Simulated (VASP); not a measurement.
Crystal: Si2BiTe5.

```xyz
8
Lattice="5.5003 0.0000 0.0000 0.0000 5.5003 0.0000 0.0000 0.0000 9.0582" Properties=species:S:1:pos:R:3 pbc="T T T"
Si    0.0000    2.7502    0.0000
Si    2.7502    0.0000    0.0000
Bi    2.7502    2.7502    0.0000
Te    0.0000    0.0000    0.0000
Te    1.3333    1.3333    4.5291
Te    4.1670    4.1670    4.5291
Te    4.1670    1.3333    4.5291
Te    1.3333    4.1670    4.5291
```

The cell was generated, and may not be a known phase.

```yaml
Program: VASP 6.6.1
Task: relaxation of cell and atoms
Functional: PBE
Potentials_or_basis: VASP PAW PBE potentials, release 64 (Si, Bi_d, Te)
Cutoff: 500 eV
k_mesh: 3 × 3 × 2
Occupations: gaussian, width 0.2 eV
Spin: no spin polarisation
```

At the start: pressure 8.3 GPa; volume 34.26 Å³/atom.

Q: Where does the relaxation end?

A: Over 7 steps the energy falls by 161.1 meV/atom and the volume is 38.22 Å³/atom (+11.6 %); space group P4/mmm (No. 123, to 0.1 Å) before and after.

The path:
```csv
step,energy change (eV),largest force (eV/Å),pressure (GPa),volume (Å³)
1,0.0000,1.4992,8.34,274.04
2,-0.3608,0.0079,-4.27,349.34
3,-1.2806,0.1597,-0.27,309.94
4,-1.2812,0.1706,-0.15,309.20
5,-1.2810,0.1816,-0.04,308.48
6,-1.2857,0.1209,0.03,307.42
7,-1.2887,0.0217,0.15,305.76
```

Final structure:
```
Si Bi Te
1.0
     5.82366    0.00000    0.00000
     0.00000    5.82366    0.00000
     0.00000    0.00000    9.01535
Si Bi Te
2 1 5
Direct
  0.00000 0.50000 0.00000
  0.50000 0.00000 0.00000
  0.50000 0.50000 0.00000
  0.00000 0.00000 0.00000
  0.24959 0.24959 0.50000
  0.75041 0.75041 0.50000
  0.75041 0.24959 0.50000
  0.24959 0.75041 0.50000
```

Caveat: the k points lie up to 0.36 Å⁻¹ apart in the final cell, too coarse for converged energies and pressures of a metal; this functional lacks dispersion, which binds layers or chains, so the pressure and a relaxed spacing across them are unreliable; an odd number of electrons without spin polarisation forces a metal; a magnetic or distorted state may lie lower.

Timing: the PBE cell relaxation behind this (8 atoms in its input) took 5.6 min (wall time) on one MPI rank of Intel Xeon 8259CL. Command: `mpirun -np 1 vasp_std > vasp.out`. The host was shared with other jobs.
